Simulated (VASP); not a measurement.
# Ti3NO2 (P-62m) in VASP: notebook

Runs on Ti3NO2. Level: PBE. Tasks: single point.

All numbers are computed with VASP 6.6.1; they aren't measurements. Logs are shortened: lines on timing, memory, paths and dates and some standing lists are left out, and cuts for length are marked.

### Step 1. The cell of the first run

Symmetry: P-62m, No. 189, hexagonal system. Conventional cell: a = 4.949 Å, b = 4.949 Å, c = 2.769 Å, α = 90.00°, β = 90.00°, γ = 120.00°. Ti (site symmetry m2m) has 2 N at 2.13 Å and 4 O at 2.17 Å and 8 Ti at 2.77 to 2.89 Å within 2.9 Å. N (site symmetry -62m) has 6 Ti at 2.13 Å and 2 N at 2.77 Å and 6 O at 2.86 Å within 2.9 Å. Within 2.9 Å of O (site symmetry -6) lie 6 Ti at 2.17 Å and 5 O at 2.77 to 2.86 Å and 3 N at 2.86 Å.

### Step 2. Single point, PBE

Input file INCAR:

```
SYSTEM = Ti3NO2
PREC = Accurate
ENCUT = 600
EDIFF = 1E-6
ISMEAR = 0
SIGMA = 0.1
LREAL = .FALSE.
LASPH = .TRUE.
NELM = 120
ALGO = Normal
ISIF = 2
LWAVE = .FALSE.
LCHARG = .FALSE.
GGA = PE
NBANDS = 36
GGA_COMPAT = .FALSE.
```

Input file KPOINTS:

```
Automatic mesh
0
G
  12 12 14
  0 0 0
```

Input file POSCAR:

```
Ti3NO2
1.0
    4.9488465231      0.0000000000      0.0000000000
   -2.4744232616      4.2858268085      0.0000000000
    0.0000000000      0.0000000000      2.7688654448
Ti N O
3 1 2
Direct
    0.0000000000      0.6735865544      0.0000000000
    0.6735865544      0.0000000000      0.0000000000
    0.3264134456      0.3264134456      0.0000000000
    0.0000000000      0.0000000000      0.5000000000
    0.6666666667      0.3333333333      0.5000000000
    0.3333333333      0.6666666667      0.5000000000
```

Potentials or basis: VASP PAW PBE potentials, release 64 (Ti_sv, N, O).

Command:

```console
$ cat potpaw_PBE.64/Ti_sv/POTCAR potpaw_PBE.64/N/POTCAR potpaw_PBE.64/O/POTCAR > POTCAR
$ mpirun -np 1 vasp_std > vasp.out
```

OUTCAR:

```text
SYSTEM = Ti3NO2
   PREC = Accurate
   ENCUT = 600
   EDIFF = 1E-6
   ISMEAR = 0
   LREAL = .FALSE.
   LASPH = .TRUE.
   NELM = 120
   ISIF = 2
   GGA = PE

 ion  position               nearest neighbor table
   1  0.000  0.674  0.000-   4 2.13   4 2.13   6 2.17   6 2.17   5 2.17   5 2.17   2 2.80   3 2.80
                             2 2.89   3 2.89   3 2.89   2 2.89
   2  0.674  0.000  0.000-   4 2.13   4 2.13   5 2.17   5 2.17   6 2.17   6 2.17   3 2.80   1 2.80
                             1 2.89   3 2.89   3 2.89   1 2.89
   3  0.326  0.326  0.000-   4 2.13   4 2.13   5 2.17   5 2.17   6 2.17   6 2.17   2 2.80   1 2.80
                             1 2.89   2 2.89   1 2.89   2 2.89
   4  0.000  0.000  0.500-   2 2.13   2 2.13   3 2.13   3 2.13   1 2.13   1 2.13
   5  0.667  0.333  0.500-   2 2.17   2 2.17   1 2.17   1 2.17   3 2.17   3 2.17
   6  0.333  0.667  0.500-   1 2.17   1 2.17   2 2.17   2 2.17   3 2.17   3 2.17

  LATTYP: Found a hexagonal cell.
 ALAT       =     4.9488465231
 C/A-ratio  =     0.5594971337

  Lattice vectors:

 A1 = (   4.9488465231,   0.0000000000,   0.0000000000)
 A2 = (  -2.4744232616,   4.2858268085,   0.0000000000)
 A3 = (   0.0000000000,   0.0000000000,   2.7688654448)

Analysis of symmetry for initial positions (statically):
=====================================================================
 Subroutine PRICEL returns:
 Original cell was already a primitive cell.

 Routine SETGRP: Setting up the symmetry group for a
 hexagonal supercell.

 Subroutine GETGRP returns: Found 12 space group operations
 (whereof 12 operations were pure point group operations)
 out of a pool of 24 trial point group operations.

The static configuration has the point symmetry D_3h.

Analysis of symmetry for dynamics (positions and initial velocities):
=====================================================================
 Subroutine PRICEL returns:
 Original cell was already a primitive cell.

 Routine SETGRP: Setting up the symmetry group for a
 hexagonal supercell.

 Subroutine GETGRP returns: Found 12 space group operations
 (whereof 12 operations were pure point group operations)
 out of a pool of 24 trial point group operations.

The dynamic configuration has the point symmetry D_3h.

 Subroutine INISYM returns: Found 12 space group operations
 (whereof 12 operations are pure point group operations),
 and found     1 'primitive' translations

----------------------------------------------------------------------------------------

                                     Primitive cell

[... 104 lines left out ...]
   ISIF   =      2    stress and relaxation
   ISYM   =      2    0-nonsym 1-usesym 2-fastsym
   POTIM  = 0.5000    time-step for ionic-motion
   TEBEG  =    0.0;   TEEND  =   0.0 temperature during run
   PSTRESS=    0.0 pullay stress
   NELECT =      53.0000    total number of electrons
   NUPDOWN=      -1.0000    fix difference up-down
   EMIN   =  10.00;   EMAX   =-10.00  energy-range for DOS
   EFERMI =   0.00;   METHOD = LEGACY
   ISMEAR =     0;   SIGMA  =   0.10  broadening in eV -4-tet -1-fermi 0-gaus
   EFERMI_NEDOS =   21; number of points for ismear=-14 and -15
   IALGO  =     38    algorithm
   IMIX   =      4    mixing-type and parameters
     AMIX     =   0.40;   BMIX     =  1.00
     AMIX_MAG =   1.60;   BMIX_MAG =  1.00
  volume/ion in A,a.u.               =       9.79        66.05
  Fermi-wavevector in a.u.,A,eV,Ry     =   1.582049  2.989639 34.053743  2.502879
  Thomas-Fermi vector in A             =   2.682032
   LORBIT       =      0    0 simple, 1 ext, 2 COOP (PROOUT), +10 PAW based schemes
   GGA     = PE    functional components
   LHFCALC =     F    Hartree Fock is set to
   AEXX    =    0.0000 exact exchange contribution
   IVDW    =     0    specifies the selected vdW correction
   LEPSILON=     F    determine dielectric tensor
   LRPA    =     F    only Hartree local field effects (RPA)
 non-spin polarized calculation
 Gauss-broadening in eV      SIGMA  =   0.10
  energy-cutoff  :      600.00
  volume of cell :       58.73
 maximum number of plane-waves:      1980
 NGX is ok and might be reduce to    40
   NGX = 19   NGY = 19   NGZ = 11

 number of electron      53.0000008 magnetization

 Free energy of the ion-electron system (eV)
  ---------------------------------------------------
  ext. energy  EPLUGINS =         0.00000000
  ---------------------------------------------------
  free energy    TOTEN  =       -54.65902227 eV

  energy without entropy =      -54.63763652  energy(sigma->0) =      -54.64832940

 E-fermi :  10.4803     XC(G=0): -12.8104

 val. band max:       10.4785581700   @ k =   0.2500   0.1667   0.5000
 cond. band min:      10.4841849792   @ k =   0.1667   0.0000   0.2143
 fundamental gap:      0.0056268092
 Fermi energy:        10.4802844758

 k-point     1 :       0.0000    0.0000    0.0000
  band No.  band energies     occupation
      1     -46.6624      2.00000
      2     -46.5348      2.00000
      3     -46.5348      2.00000
      4     -23.1653      2.00000
      5     -23.1350      2.00000
      6     -23.0459      2.00000
[... 925 lines left out ...]
     35      13.5016      0.00000
     36      13.7555      0.00000

 [... further k-points ...]

------------------------ aborting loop because EDIFF is reached ----------------------------------------

  FORCE on cell =-STRESS in cart. coord.  units (eV):
  Direction    XX          YY          ZZ          XY          YZ          ZX
  --------------------------------------------------------------------------------------
  -------------------------------------------------------------------------------------
  Total        0.1067176      0.1067176      0.1478133     -0.0000000     -0.0000000      0.0000000
  in kB        2.9114297      2.9114297      4.0325851     -0.0000000     -0.0000000      0.0000000
  external PRESSURE =       3.2851482 kB  Pullay stress =       0.0000000 kB

 VOLUME and BASIS-vectors are now :
 -----------------------------------------------------------------------------
  energy-cutoff  :      600.00
  volume of cell :       58.73
      direct lattice vectors                 reciprocal lattice vectors
     4.948846523  0.000000000  0.000000000     0.202067289  0.116663604  0.000000000
    -2.474423262  4.285826809  0.000000000     0.000000000  0.233327207  0.000000000
     0.000000000  0.000000000  2.768865445     0.000000000  0.000000000  0.361158756

 POSITION                                       TOTAL-FORCE (eV/Angst)
 -----------------------------------------------------------------------------------
     -1.66674      2.88688      0.00000        -0.002816      0.004878      0.000000
      3.33348      0.00000      0.00000         0.005633     -0.000000      0.000000
      0.80769      1.39895      0.00000        -0.002816     -0.004878      0.000000
      0.00000      0.00000      1.38443        -0.000000     -0.000000      0.000000
      2.47442      1.42861      1.38443        -0.000000      0.000000      0.000000
     -0.00000      2.85722      1.38443        -0.000000      0.000000      0.000000
 -----------------------------------------------------------------------------------
    total drift:                               -0.000001     -0.000001      0.000000

  FREE ENERGIE OF THE ION-ELECTRON SYSTEM (eV)
  ---------------------------------------------------
  free  energy   TOTEN  =       -54.6590222727 eV

  energy  without entropy=      -54.6376365238  energy(sigma->0) =      -54.64832940
```

It took 8.1 min on 1 thread of Oxide Virtual Turin-like, shared host; peak memory 0.39 GiB.

What came out:

| Quantity | Value |
| --- | --- |
| Free energy | -54.6590 eV |
| Pressure | 0.3 GPa |
| Largest force | 0.006 eV/Å |
| Band gap on the k mesh | zero (an odd number of electrons rules out a gap without spin polarisation) |

Forces on the atoms (eV/Å):
```
Ti  -0.003  0.005  0.000
Ti   0.006  0.000  0.000
Ti  -0.003 -0.005  0.000
N    0.000  0.000  0.000
O    0.000  0.000  0.000
O    0.000  0.000  0.000
```

Stress tensor (GPa, compression positive):
```
0.29 0.00 0.00
0.00 0.29 0.00
0.00 0.00 0.40
```

Levels at points of the mesh, in eV from the Fermi level:
| k point | band 25 | band 26 | band 27 | band 28 | band 29 | band 30 |
| --- | --- | --- | --- | --- | --- | --- |
| (0.00, 0.00, 0.00) | -2.11 | 0.42 | 0.42 | 1.43 | 1.43 | 1.44 |
| (0.50, 0.00, 0.00) | -1.71 | -1.13 | -1.13 | 1.28 | 1.84 | 2.25 |
| (0.00, 0.00, 0.50) | 0.33 | 0.33 | 0.61 | 0.61 | 2.04 | 2.43 |
| (0.50, 0.00, 0.50) | -0.46 | -0.37 | 0.13 | 2.09 | 2.16 | 2.24 |

Caveat: an odd number of electrons without spin polarisation forces a metal; a magnetic or distorted state may lie lower.

### Step 3. Single point, PBE, collinear spin

Input file INCAR:

```
SYSTEM = Ti3NO2
PREC = Accurate
ENCUT = 600
EDIFF = 1E-6
ISMEAR = 0
SIGMA = 0.1
LREAL = .False.
LASPH = .True.
NELM = 200
ALGO = Normal
ISIF = 2
LWAVE = .False.
LCHARG = .True.
ISPIN = 2
MAGMOM = -1 -1 -1 0 0 0
LORBIT = 11
LMAXMIX = 4
GGA = PE
LELF = .True.
LVHAR = .True.
NBANDS = 40
GGA_COMPAT = .False.
```

Input file KPOINTS:

```
Automatic mesh
0
Gamma
  6 6 6
  0 0 0
```

POSCAR is that of step 2.

Potentials or basis: VASP PAW PBE potentials, release 64 (Ti_sv, N, O).

Command:

```console
$ cat potpaw_PBE.64/Ti_sv/POTCAR potpaw_PBE.64/N/POTCAR potpaw_PBE.64/O/POTCAR > POTCAR
$ mpirun -np 1 vasp_std > vasp.out
```

Run time: 4.7 min. Hardware: 1 thread of Oxide Virtual Turin-like, shared host; peak memory 0.26 GiB.

Results (log left out):

```
Free energy                                           : -54.6660 eV
Pressure                                              : 0.4 GPa
Largest force                                         : 0.009 eV/Å
Net moment                                            : 0.00 μB per cell
Valence electrons inside the program's atomic spheres : Ti 10.38; N 3.73; O 5.04
```

Forces in eV/Å, atoms in the order of the input:
```
Ti  -0.005  0.008  0.000
Ti   0.009  0.000  0.000
Ti  -0.005 -0.008  0.000
N    0.000  0.000  0.000
O    0.000  0.000  0.000
O    0.000  0.000  0.000
```

Stress tensor (GPa, compression positive):
```
0.34 0.00 0.00
0.00 0.34 0.00
0.00 0.00 0.46
```

Levels at points of the mesh, in eV from the Fermi level:
Spin up:
```
           k point  band 25  band 26  band 27  band 28  band 29  band 30
(0.00, 0.00, 0.00)    -2.11     0.43     0.43     1.43     1.43     1.44
(0.50, 0.00, 0.00)    -1.70    -1.13    -1.12     1.29     1.84     2.26
(0.00, 0.00, 0.50)     0.33     0.33     0.61     0.61     2.04     2.43
(0.50, 0.00, 0.50)    -0.46    -0.36     0.13     2.10     2.17     2.24
```
Spin down:
| k point | band 24 | band 25 | band 26 | band 27 | band 28 | band 29 | band 30 | band 31 |
| --- | --- | --- | --- | --- | --- | --- | --- | --- |
| (0.00, 0.00, 0.00) | -2.72 | -2.11 | 0.43 | 0.43 | 1.43 | 1.43 | 1.44 | 1.44 |
| (0.50, 0.00, 0.00) | -3.11 | -1.70 | -1.13 | -1.12 | 1.29 | 1.84 | 2.26 | 2.36 |
| (0.00, 0.00, 0.50) | -3.22 | 0.33 | 0.33 | 0.61 | 0.61 | 2.05 | 2.43 | 2.59 |
| (0.50, 0.00, 0.50) | -3.90 | -0.46 | -0.36 | 0.13 | 2.10 | 2.17 | 2.24 | 2.43 |

Caveat: the k points lie up to 0.38 Å⁻¹ apart.

### Step 4. Single point, PBE, collinear spin

This run uses another cell than the first one, of 11.87 Å³/atom.

Input file INCAR:

```
SYSTEM = Ti3NO2
PREC = Accurate
ENCUT = 600
EDIFF = 1E-6
ISMEAR = 0
SIGMA = 0.1
LREAL = .FALSE.
LASPH = .TRUE.
NELM = 200
ALGO = Normal
ISIF = 2
LWAVE = .FALSE.
LCHARG = .FALSE.
ISPIN = 2
MAGMOM = -1 -1 -1 0 0 0
LORBIT = 11
LMAXMIX = 4
GGA = PE
NBANDS = 40
GGA_COMPAT = .FALSE.
```

Input file KPOINTS:

```
Automatic mesh
0
G
  6 6 6
  0 0 0
```

Input file POSCAR:

```
Ti3NO2
1.0
    5.1085722200      0.0000000000      0.0000000000
   -2.5542861100      4.4241533200      0.0000000000
    0.0000000000      0.0000000000      3.1505746000
Ti N O
3 1 2
Direct
    0.0000000000      0.6666666700      0.0000000000
    0.6666666700      0.0000000000      0.0000000000
    0.3333333300      0.3333333300      0.0000000000
    0.0000000000      0.0000000000      0.5000000000
    0.6666666700      0.3333333300      0.5000000000
    0.3333333300      0.6666666700      0.5000000000
```

Command:

```console
$ cat potpaw_PBE.64/Ti_sv/POTCAR potpaw_PBE.64/N/POTCAR potpaw_PBE.64/O/POTCAR > POTCAR
$ mpirun -np 1 vasp_std > vasp.out
```

It took 5.5 min on 1 thread of Oxide Virtual Turin-like, shared host; peak memory 0.31 GiB.

Results (log left out):

| Quantity | Value |
| --- | --- |
| Free energy | -52.6307 eV |
| Pressure | -31.3 GPa |
| Largest force | 0.883 eV/Å |
| Net moment | 0.00 μB per cell |
| Valence electrons inside the program's atomic spheres | Ti 10.09; N 3.57; O 4.93 |

Forces in eV/Å, atoms in the order of the input:
```
Ti  -0.441  0.765  0.000
Ti   0.883  0.000  0.000
Ti  -0.441 -0.765  0.000
N    0.000  0.000  0.000
O    0.000  0.000  0.000
O    0.000  0.000  0.000
```

Stress tensor (GPa, compression positive):
```
-19.02   0.00   0.00
  0.00 -19.02   0.00
  0.00   0.00 -55.85
```

Levels at points of the mesh, in eV from the Fermi level:
Spin up:
```tsv
k point	band 23	band 24	band 25	band 26	band 27	band 28	band 29	band 30	band 31	band 32
(0.00, 0.00, 0.00)	-2.48	-2.38	-1.78	0.66	0.66	0.99	0.99	1.22	1.37	1.77
(0.50, 0.00, 0.00)	-2.36	-2.15	-1.16	-0.65	-0.56	1.01	1.04	1.83	1.85	1.91
(0.00, 0.00, 0.50)	-1.98	-1.98	0.23	0.23	0.65	0.65	0.98	1.96	2.37	2.51
(0.50, 0.00, 0.50)	-2.64	-2.52	-0.36	-0.32	-0.14	1.68	1.87	1.93	2.03	2.23
```
Spin down:
| k point | band 24 | band 25 | band 26 | band 27 | band 28 | band 29 | band 30 | band 31 |
| --- | --- | --- | --- | --- | --- | --- | --- | --- |
| (0.00, 0.00, 0.00) | -2.38 | -1.78 | 0.66 | 0.66 | 0.99 | 0.99 | 1.22 | 1.37 |
| (0.50, 0.00, 0.00) | -2.15 | -1.17 | -0.65 | -0.56 | 1.01 | 1.04 | 1.83 | 1.85 |
| (0.00, 0.00, 0.50) | -1.98 | 0.23 | 0.23 | 0.65 | 0.65 | 0.98 | 1.96 | 2.37 |
| (0.50, 0.00, 0.50) | -2.52 | -0.36 | -0.32 | -0.14 | 1.68 | 1.87 | 1.93 | 2.03 |

Caveat: the stress differs along the axes, from -56 to -19 GPa.

### Step 5. The runs side by side

```tsv
spin	cell	k mesh	gap on the mesh (eV)	pressure (GPa)	moment (μB)	largest force (eV/Å)
off	a = 4.949, b = 4.949, c = 2.769 Å, angles 90.0, 90.0, 120.0°, 6 atoms, atomic positions A	12 × 12 × 14	none	0.3	-	0.01
collinear	a = 4.949, b = 4.949, c = 2.769 Å, angles 90.0, 90.0, 120.0°, 6 atoms, atomic positions A	6 × 6 × 6	none	0.4	0.00	0.01
collinear	a = 5.109, b = 5.109, c = 3.151 Å, angles 90.0, 90.0, 120.0°, 6 atoms, atomic positions B	6 × 6 × 6	none	-31.3	0.00	0.88
```

Alike in all rows: task single point; level PBE; potentials or basis VASP PAW PBE potentials, release 64 (Ti_sv, N, O); cutoff (eV) 600; smearing gaussian 0.1 eV.

Caveats: some runs use coarse meshes; an odd number of electrons without spin polarisation forces a metal (at least some runs); a magnetic or distorted state may lie lower (at least some runs); the stress differs along the axes, from -56 to -19 GPa (at least some runs).

Absolute energies hang on the potentials; compare differences alone.
